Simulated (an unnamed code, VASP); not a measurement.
**One calculation of Rb2BaS2, two programs**

```
Rb Ba S
1.0
     4.94856    0.00000    0.00000
    -2.47428    4.28558    0.00000
     0.00000    0.00000    8.47735
Rb Ba S
2 1 2
Direct
  0.66667 0.33333 0.36457
  0.33333 0.66667 0.63543
  0.00000 0.00000 0.00000
  0.66667 0.33333 0.79915
  0.33333 0.66667 0.20085
```

Change from the starting cell: species swapped into the SrAl2Si2 type (P-3m1, No. 164).

Alike in both runs: task relaxation of cell and atoms; functional PBE; k mesh 6 × 6 × 4; occupations gaussian, width 0.02 eV; no spin polarisation.

|  | VASP | unnamed code |
| --- | --- | --- |
| version | VASP 6.6.1 | unnamed code |
| potentials or method | VASP PAW PBE potentials, release 64 (Rb_sv, Ba_sv, S) | scalar-relativistic, plane waves, PAW |
| plane-wave cutoff (eV) | 600 | 420 |
| valence electrons in the cell | 40 | 40 |

The unnamed code gave:

| Property | Result |
| --- | --- |
| gap on the k mesh at the Fermi level, each at its own relaxed structure (eV) | 2.30 |
| relaxed volume (Å³/atom) | 36.42 |
| relaxed length of the cell vector where the two differ most in proportion (Å) | 8.624 |

**Question.** Which values does VASP return?

**Answer.** gap on the k mesh at the Fermi level, each at its own relaxed structure (eV): 2.29; relaxed volume (Å³/atom): 36.64; relaxed length of the cell vector where the two differ most in proportion (Å): 8.648.

Neither program's run includes spin-orbit coupling.

Run times:

- unnamed code: 48 s of wall time on 1 thread of an Arm Neoverse V1, started by `dft run input.yaml --threads 1 --pin off --max-ram 2560MiB --backend cpu --events-out ev --progress --plain --runs-dir out`.

Each run was timed once on a host shared with other jobs, which can slow it. The unnamed code's time covers its whole relaxation, of 6 steps. The unnamed code was a development build. These times show the scale of the cost.
